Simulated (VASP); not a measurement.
# BP in VASP: notebook, part 2 of 2

VASP 6.6.1.

## 4. Electric field gradients, PBE (atom 2 (P) moved by [0.0, 0.0, 0.12] A)

INCAR reads:

```
PREC = Accurate ; ENCUT = 420
EDIFF = 1E-8 ; ISMEAR = -1
SIGMA = 0.05 ; LREAL = False
LASPH = True ; NELM = 120
ALGO = Normal ; ISIF = 2
LWAVE = False ; LCHARG = False
GGA = PE ; LEFG = True
NBANDS = 11 ; GGA_COMPAT = False
```

KPOINTS reads:

```
regular mesh
0
Gamma
  15 15 15
```

POSCAR reads:

```
BP
1.0
    0.0000000000      2.2690000000      2.2690000000
    2.2690000000      0.0000000000      2.2690000000
    2.2690000000      2.2690000000      0.0000000000
B P
1 1
Direct
    0.0000000000      0.0000000000      0.0000000000
    0.7764433671      0.7764433671      0.7235566329
```

Potentials or basis: VASP PAW PBE potentials, release 64 (B, P).

Command:

```console
$ cat potpaw_PBE.64/B/POTCAR potpaw_PBE.64/P/POTCAR > POTCAR
$ mpirun -np 1 vasp_std > vasp.out
```

OUTCAR:

```text
PREC = Accurate
   ENCUT = 420
   EDIFF = 1E-8
   ISMEAR = -1
   LREAL = False
   LASPH = True
   NELM = 120
   ISIF = 2
   GGA = PE

 ion  position               nearest neighbor table
   1  0.000  0.000  0.000-   2 1.90   2 1.90   2 2.04   2 2.04
   2  0.776  0.776  0.724-   1 1.90   1 1.90   1 2.04   1 2.04

  LATTYP: Found a face centered cubic cell.
 ALAT       =     4.5380000000

  Lattice vectors:

 A1 = (   0.0000000000,   2.2690000000,   2.2690000000)
 A2 = (   2.2690000000,   0.0000000000,   2.2690000000)
 A3 = (   2.2690000000,   2.2690000000,   0.0000000000)

Analysis of symmetry for initial positions (statically):
=====================================================================
 Subroutine PRICEL returns:
 Original cell was already a primitive cell.

 Routine SETGRP: Setting up the symmetry group for a
 face centered cubic supercell.

 Subroutine GETGRP returns: Found  4 space group operations
[... 523 lines left out ...]
  volume of cell :       23.36
      direct lattice vectors                 reciprocal lattice vectors
     0.000000000  2.269000000  2.269000000    -0.220361393  0.220361393  0.220361393
     2.269000000  0.000000000  2.269000000     0.220361393 -0.220361393  0.220361393
     2.269000000  2.269000000  0.000000000     0.220361393  0.220361393 -0.220361393

 POSITION                                       TOTAL-FORCE (eV/Angst)
 -----------------------------------------------------------------------------------
      0.00000      0.00000      0.00000         0.000000      0.000000      2.243865
      3.40350      3.40350      3.52350        -0.000000     -0.000000     -2.243865
 -----------------------------------------------------------------------------------
    total drift:                               -0.000000     -0.000000     -0.000035

  FREE ENERGIE OF THE ION-ELECTRON SYSTEM (eV)
  ---------------------------------------------------
  free  energy   TOTEN  =       -12.7944166481 eV

  energy  without entropy=      -12.7943387908  energy(sigma->0) =      -12.79437772

 Electric field gradients (V/A^2)
---------------------------------------------------------------------
 ion       V_xx      V_yy      V_zz      V_xy      V_xz      V_yz
---------------------------------------------------------------------
   1      -0.221    -0.221     0.442    -3.743     0.000     0.000
   2      -1.216    -1.216     2.432   -15.386     0.000     0.000
---------------------------------------------------------------------

 Electric field gradients after diagonalization (V/A^2)
 (convention: |V_zz| > |V_xx| > |V_yy|)
----------------------------------------------------------------------
 ion       V_xx      V_yy      V_zz     asymmetry (V_yy - V_xx)/ V_zz
----------------------------------------------------------------------
   1       3.522     0.442    -3.963       0.777
   2      14.171     2.432   -16.602       0.707
----------------------------------------------------------------------

           NMR quadrupolar parameters

 Cq : quadrupolar parameter    Cq=e*Q*V_zz/h
 eta: asymmetry parameters     (V_yy - V_xx)/ V_zz
 Q  : nuclear electric quadrupole moment in mb (millibarn)
----------------------------------------------------------------------
 ion       Cq(MHz)       eta       Q (mb)
----------------------------------------------------------------------
   1      -0.010       0.777       1.000
   2      -0.040       0.707       1.000
----------------------------------------------------------------------
```

stdout:

```text
POSCAR found type information on POSCAR B P
 POSCAR found :  2 types and       2 ions
 scaLAPACK will be used
 LDA part: xc-table for (Slater+PW92), standard interpolation
 POSCAR, INCAR and KPOINTS ok, starting setup
 FFT: planning ... GRIDC
 FFT: planning ... GRID_SOFT
 FFT: planning ... GRID
 WAVECAR not read
 entering main loop
ion   1

ion   2
```

It took 1.8 min on 1 thread of Intel Xeon 8259CL, shared host; peak memory 0.21 GiB.

What came out:

| Quantity | Value |
| --- | --- |
| Free energy | -12.7944 eV |
| Pressure | 2.2 GPa |
| Largest force | 2.244 eV/Å |
| Band gap on the k mesh | 0.18 eV (least direct gap 1.86 eV) |
| Largest electric field gradient by atom | B -4.0; P -16.6 V/Å² |

Forces in eV/Å, atoms in the order of the input:
```
B    0.000  0.000  2.244
P    0.000  0.000 -2.244
```

Electric field gradients, principal values (V/Å²):
```tsv
atom	least	middle	greatest (by size)
1 B	0.442	3.522	-3.963
2 P	2.432	14.171	-16.602
```

Caveat: the cell differs from its parent crystal (atom 2 (P) moved by [0.0, 0.0, 0.12] A); semilocal functionals underestimate gaps, and a narrow one can read as zero; without QUAD_EFG the Cq values of the log hold for a quadrupole moment of 1 mb, not for the nuclei; forces of over 1 eV/Å act on the atoms, so gaps and moduli don't describe the material at rest.

## 5. The runs side by side

| cell | gap on the mesh (eV) | pressure (GPa) | largest force (eV/Å) |
| --- | --- | --- | --- |
| a = 3.225, b = 3.225, c = 3.177 Å, angles 60.5, 60.5, 59.0°, 2 atoms, atomic positions A | 1.02 | 0.9 | - |
| a = 3.209, b = 3.209, c = 3.225 Å, angles 59.8, 59.8, 59.7°, 2 atoms, atomic positions A | 1.22 | 1.0 | 0.07 |
| a = 3.209 Å, angles 60.0°, 2 atoms, atomic positions B | 0.18 | 2.2 | 2.24 |

Alike in all rows: task electric field gradients; level PBE; potentials or basis VASP PAW PBE potentials, release 64 (B, P); no spin polarisation; k mesh 15 × 15 × 15; cutoff (eV) 420; smearing fermi-dirac 0.05 eV.

Caveats: the stress differs along the axes, from -5 to 4 GPa (at least some runs); semilocal functionals underestimate gaps, and a narrow one can read as zero (at least some runs); forces of over 1 eV/Å act on the atoms, so gaps and moduli don't describe the material at rest (at least some runs).

Absolute energies hang on the potentials; compare differences alone.
